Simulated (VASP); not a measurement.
# GaH (Pm-3m) in VASP: further runs

The runs below take GaH through relaxation of cell and atoms, with PBE.

All numbers are computed with VASP 6.6.1; they aren't measurements. Logs are shortened: lines on timing, memory, paths and dates and some standing lists are left out, and cuts for length are marked.

### 1 The cell of the first run

The structure is cubic, space group Pm-3m (No. 221). Conventional cell: a = 2.953 Å, b = 2.953 Å, c = 2.953 Å, α = 90.00°, β = 90.00°, γ = 90.00°. Within 3.4 Å of Ga (site symmetry m-3m) lie 8 H at 2.56 Å and 6 Ga at 2.95 Å. Within 3.4 Å of H (site symmetry m-3m) lie 8 Ga at 2.56 Å and 6 H at 2.95 Å.

The cell was generated, and may not be a known phase.

### 2 Relaxation of cell and atoms, PBE

Contents of INCAR:

```
SYSTEM = GaH
PREC = Accurate
ENCUT = 500
EDIFF = 1E-7
ISMEAR = 0
SIGMA = 0.15
LREAL = .FALSE.
LASPH = .TRUE.
NELM = 120
ALGO = Normal
ISIF = 3
LWAVE = .FALSE.
LCHARG = .FALSE.
GGA = PE
IBRION = 2
NSW = 36
EDIFFG = -0.08
GGA_COMPAT = .FALSE.
NELMIN = 4
```

Contents of KPOINTS:

```
Automatic mesh
0
G
  5 5 5
  0 0 0
```

Contents of POSCAR:

```
GaH
1.0
    2.9529743200      0.0000000000      0.0000000000
    0.0000000000      2.9529743200      0.0000000000
    0.0000000000      0.0000000000      2.9529743200
Ga H
1 1
Direct
    0.0000000000      0.0000000000      0.0000000000
    0.5000000000      0.5000000000      0.5000000000
```

Potentials or basis: VASP PAW PBE potentials, release 64 (Ga_d, H).

Command:

```console
$ cat potpaw_PBE.64/Ga_d/POTCAR potpaw_PBE.64/H/POTCAR > POTCAR
$ mpirun -np 1 vasp_std > vasp.out
```

OUTCAR:

```text
SYSTEM = GaH
   PREC = Accurate
   ENCUT = 500
   EDIFF = 1E-7
   ISMEAR = 0
   LREAL = .FALSE.
   LASPH = .TRUE.
   NELM = 120
   ISIF = 3
   GGA = PE
   IBRION = 2
   NSW = 36
   EDIFFG = -0.08
   NELMIN = 4

 ion  position               nearest neighbor table
   1  0.000  0.000  0.000-
   2  0.500  0.500  0.500-

  LATTYP: Found a simple cubic cell.
 ALAT       =     2.9529743200

  Lattice vectors:

 A1 = (   2.9529743200,   0.0000000000,   0.0000000000)
 A2 = (   0.0000000000,   2.9529743200,   0.0000000000)
 A3 = (   0.0000000000,   0.0000000000,   2.9529743200)

Analysis of symmetry for initial positions (statically):
=====================================================================
 Subroutine PRICEL returns:
 Original cell was already a primitive cell.

 Routine SETGRP: Setting up the symmetry group for a
 simple cubic supercell.

 Subroutine GETGRP returns: Found 48 space group operations
 (whereof 48 operations were pure point group operations)
 out of a pool of 48 trial point group operations.

The static configuration has the point symmetry O_h .

Analysis of symmetry for dynamics (positions and initial velocities):
=====================================================================
 Subroutine PRICEL returns:
 Original cell was already a primitive cell.

 Routine SETGRP: Setting up the symmetry group for a
 simple cubic supercell.

 Subroutine GETGRP returns: Found 48 space group operations
 (whereof 48 operations were pure point group operations)
 out of a pool of 48 trial point group operations.

The dynamic configuration has the point symmetry O_h .

 Subroutine INISYM returns: Found 48 space group operations
 (whereof 48 operations are pure point group operations),
 and found     1 'primitive' translations

----------------------------------------------------------------------------------------

                                     Primitive cell

  volume of cell :      25.7501

  direct lattice vectors                    reciprocal lattice vectors
     2.952974320  0.000000000  0.000000000     0.338641617  0.000000000  0.000000000
     0.000000000  2.952974320  0.000000000     0.000000000  0.338641617  0.000000000
     0.000000000  0.000000000  2.952974320     0.000000000  0.000000000  0.338641617

  length of vectors
     2.952974320  2.952974320  2.952974320     0.338641617  0.338641617  0.338641617

  position of ions in fractional coordinates (direct lattice)
     0.000000000  0.000000000  0.000000000
     0.500000000  0.500000000  0.500000000

  ion indices of the primitive-cell ions
   primitive index   ion index
                 1           1
[... 50 lines left out ...]
   ISTART =      0    job   : 0-new  1-cont  2-samecut
   ICHARG =      2    charge: 1-file 2-atom 10-const
   ISPIN  =      1    spin polarized calculation?
   LNONCOLLINEAR =      F non collinear calculations
   LSORBIT =      F    spin-orbit coupling
   LASPH  =      T    aspherical Exc in radial PAW
   ENCUT  =  500.0 eV  36.75 Ry    6.06 a.u.   5.38  5.38  5.38*2*pi/ulx,y,z
   NELM   =    120;   NELMIN=  4; NELMDL= -5     # of ELM steps
   EDIFF  = 0.1E-06   stopping-criterion for ELM
   LREAL  =      F    real-space projection
   EDIFFG = -.8E-01   stopping-criterion for IOM
   NSW    =     36    number of steps for IOM
   IBRION =      2    ionic relax: 0-MD 1-quasi-New 2-CG
   NFREE  =      1    steps in history (QN), initial steepest desc. (CG)
   ISIF   =      3    stress and relaxation
   ISYM   =      2    0-nonsym 1-usesym 2-fastsym
   POTIM  = 0.5000    time-step for ionic-motion
   TEBEG  =    0.0;   TEEND  =   0.0 temperature during run
   PSTRESS=    0.0 pullay stress
   NELECT =      14.0000    total number of electrons
   NUPDOWN=      -1.0000    fix difference up-down
   EMIN   =  10.00;   EMAX   =-10.00  energy-range for DOS
   EFERMI =   0.00;   METHOD = LEGACY
   ISMEAR =     0;   SIGMA  =   0.15  broadening in eV -4-tet -1-fermi 0-gaus
   EFERMI_NEDOS =   21; number of points for ismear=-14 and -15
   IALGO  =     38    algorithm
   IMIX   =      4    mixing-type and parameters
     AMIX     =   0.40;   BMIX     =  1.00
     AMIX_MAG =   1.60;   BMIX_MAG =  1.00
  volume/ion in A,a.u.               =      12.88        86.89
  Fermi-wavevector in a.u.,A,eV,Ry     =   1.336158  2.524973 24.290731  1.785318
  Thomas-Fermi vector in A             =   2.464806
   LORBIT       =      0    0 simple, 1 ext, 2 COOP (PROOUT), +10 PAW based schemes
   GGA     = PE    functional components
   LHFCALC =     F    Hartree Fock is set to
   AEXX    =    0.0000 exact exchange contribution
   IVDW    =     0    specifies the selected vdW correction
   LEPSILON=     F    determine dielectric tensor
   LRPA    =     F    only Hartree local field effects (RPA)
 conjugate gradient relaxation of ions
 non-spin polarized calculation
 Gauss-broadening in eV      SIGMA  =   0.15
  energy-cutoff  :      500.00
  volume of cell :       25.75
 maximum number of plane-waves:       670
 NGX is ok and might be reduce to    24
   NGX = 11   NGY = 11   NGZ = 11

--------------------------------------- Ionic step        1  -------------------------------------------

 number of electron      13.9999981 magnetization

 Free energy of the ion-electron system (eV)
  ---------------------------------------------------
  ext. energy  EPLUGINS =         0.00000000
  ---------------------------------------------------
  free energy    TOTEN  =        -5.07106379 eV

  energy without entropy =       -5.04295232  energy(sigma->0) =       -5.05700806

 E-fermi :   3.6716     XC(G=0): -10.2624

 val. band max:        3.0589624439   @ k =   0.4000   0.4000   0.0000
 cond. band min:       3.6950508921   @ k =   0.2000   0.2000   0.0000
 fundamental gap:      0.6360884483
 Fermi energy:         3.6715982149

 k-point     1 :       0.0000    0.0000    0.0000
  band No.  band energies     occupation
      1     -11.3578      2.00000
      2     -11.3578      2.00000
      3     -11.0758      2.00000
      4     -11.0758      2.00000
      5     -11.0758      2.00000
      6      -6.7647      2.00000
      7       6.4892      0.00000
      8      10.2881      0.00000
      9      10.2881      0.00000
     10      10.2881      0.00000
     11      13.6162      0.00000
[... 231 lines left out ...]
--------------------------------------- Ionic step        4  -------------------------------------------

 number of electron      13.9999991 magnetization

 Free energy of the ion-electron system (eV)
  ---------------------------------------------------
  ext. energy  EPLUGINS =         0.00000000
  ---------------------------------------------------
  free energy    TOTEN  =        -5.14764143 eV

  energy without entropy =       -5.13216959  energy(sigma->0) =       -5.13990551

 E-fermi :   4.7635     XC(G=0): -10.9527

 val. band max:        4.7297718069   @ k =   0.4000   0.4000   0.2000
 cond. band min:       5.1284514866   @ k =   0.2000   0.2000   0.0000
 fundamental gap:      0.3986796796
 Fermi energy:         4.7635237474

 k-point     1 :       0.0000    0.0000    0.0000
  band No.  band energies     occupation
      1     -10.2723      2.00000
      2     -10.2723      2.00000
      3      -9.8679      2.00000
      4      -9.8679      2.00000
      5      -9.8679      2.00000
      6      -6.7068      2.00000
      7       8.4297      0.00000
      8      12.1505      0.00000
      9      12.1505      0.00000
     10      12.1505      0.00000
     11      15.4541      0.00000
[... 153 lines left out ...]
  FREE ENERGIE OF THE ION-ELECTRON SYSTEM (eV)
  ---------------------------------------------------
  free  energy   TOTEN  =        -5.1476414255 eV

  energy  without entropy=       -5.1321695927  energy(sigma->0) =       -5.13990551

 reached required accuracy - stopping structural energy minimisation
```

Run time: 22 s. Hardware: 1 thread of Intel Xeon 8259CL, shared host; peak memory 0.14 GiB.

What came out:

- Free energy: -5.1476 eV
- Relaxed volume: 11.14 Å³/atom
- Relaxed cell: a = 2.814 Å, b = 2.814 Å, c = 2.814 Å, α = 90.00°, β = 90.00°, γ = 90.00°
- Space group after relaxing (to 0.1 Å): Pm-3m (No. 221)
- Energy gained by relaxing: 38.3 meV/atom
- Ionic steps: 4
- Pressure after relaxing: -1.0 GPa
- Band gap on the k mesh: zero (bands 7 and 8 overlap by 4.47 eV)

Step by step:
| step | energy change (eV) | largest force (eV/Å) | pressure (GPa) | volume (Å³) |
| --- | --- | --- | --- | --- |
| 1 | 0.0000 | 0.0000 | -4.37 | 25.75 |
| 2 | -0.0348 | 0.0000 | -4.27 | 24.46 |
| 3 | -0.0665 | 0.0000 | 3.47 | 20.86 |
| 4 | -0.0766 | 0.0000 | -0.97 | 22.29 |

Final structure:
```xyz
2
Lattice="2.8141 0.0000 0.0000 0.0000 2.8141 0.0000 0.0000 0.0000 2.8141" Properties=species:S:1:pos:R:3 pbc="T T T"
Ga    0.0000    0.0000    0.0000
H     1.4071    1.4071    1.4071
```

Caveat: the k points lie up to 0.45 Å⁻¹ apart in the final cell, too coarse for converged energies and pressures of a metal.

### 3 Relaxation of cell and atoms, PBE

This run uses another cell than the first one, of 17.53 Å³/atom.

Contents of INCAR:

```
SYSTEM = GaH
ALGO = Normal
EDIFF = 1E-7
EDIFFG = -0.08
ENCUT = 500
GGA = PE
GGA_COMPAT = .False.
IBRION = 2
ISIF = 3
ISMEAR = 0
LASPH = .True.
LCHARG = .False.
LREAL = .False.
LWAVE = .False.
NELM = 120
NELMIN = 4
NSW = 36
PREC = Accurate
SIGMA = 0.15
```

Contents of KPOINTS:

```
k-points
0
Gamma
  4 4 4
  0 0 0
```

Contents of POSCAR:

```
GaH
1.0
    3.2732285300      0.0000000000      0.0000000000
    0.0000000000      3.2732285300      0.0000000000
    0.0000000000      0.0000000000      3.2732285300
Ga H
1 1
Direct
    0.5000000000      0.5000000000      0.5000000000
    0.0000000000      0.0000000000      0.0000000000
```

Potentials or basis: VASP PAW PBE potentials, release 64 (Ga_d, H).

Command:

```console
$ cat potpaw_PBE.64/Ga_d/POTCAR potpaw_PBE.64/H/POTCAR > POTCAR
$ mpirun -np 1 vasp_std > vasp.out
```

Run time: 20 s. Hardware: 1 thread of Intel Xeon 8259CL, shared host; peak memory 0.14 GiB.

Results (log left out):

- Free energy: -4.9797 eV
- Relaxed volume: 12.62 Å³/atom
- Relaxed cell: a = 2.933 Å, b = 2.933 Å, c = 2.933 Å, α = 90.00°, β = 90.00°, γ = 90.00°
- Space group after relaxing (to 0.1 Å): Pm-3m (No. 221)
- Energy gained by relaxing: 120.1 meV/atom
- Ionic steps: 3
- Pressure after relaxing: -0.1 GPa
- Band gap on the k mesh: zero (bands 7 and 8 overlap by 4.12 eV)

Step by step:
| step | energy change (eV) | largest force (eV/Å) | pressure (GPa) | volume (Å³) |
| --- | --- | --- | --- | --- |
| 1 | 0.0000 | 0.0000 | -4.92 | 35.07 |
| 2 | -0.0749 | 0.0000 | -4.17 | 32.41 |
| 3 | -0.2402 | 0.0000 | -0.12 | 25.23 |

Final structure:
```xyz
2
Lattice="2.9331 0.0000 0.0000 0.0000 2.9331 0.0000 0.0000 0.0000 2.9331" Properties=species:S:1:pos:R:3 pbc="T T T"
Ga    1.4665    1.4665    1.4665
H     0.0000    0.0000    0.0000
```

Levels at points of the mesh, in eV from the Fermi level:
| k point | band 4 | band 5 | band 6 | band 7 | band 8 | band 9 | band 10 | band 11 |
| --- | --- | --- | --- | --- | --- | --- | --- | --- |
| (0.00, 0.00, 0.00) | -14.48 | -14.48 | -10.27 | 3.37 | 7.00 | 7.00 | 7.00 | 10.33 |
| (0.50, 0.00, 0.00) | -14.56 | -14.47 | -6.05 | -5.68 | 6.45 | 9.92 | 9.92 | 13.55 |
| (0.50, 0.50, 0.00) | -14.55 | -14.40 | -2.49 | -1.92 | -0.75 | -0.75 | 12.51 | 14.37 |
| (0.50, 0.50, 0.50) | -14.40 | -14.40 | -0.32 | 1.37 | 2.13 | 2.13 | 2.13 | 6.51 |

Caveat: the k points lie up to 0.54 Å⁻¹ apart in the final cell, too coarse for converged energies and pressures of a metal; the volume moved by over 15 % at a fixed basis, so the end points are rough.

The gap in the log of VASP goes by the Fermi energy; the results here count the filled bands.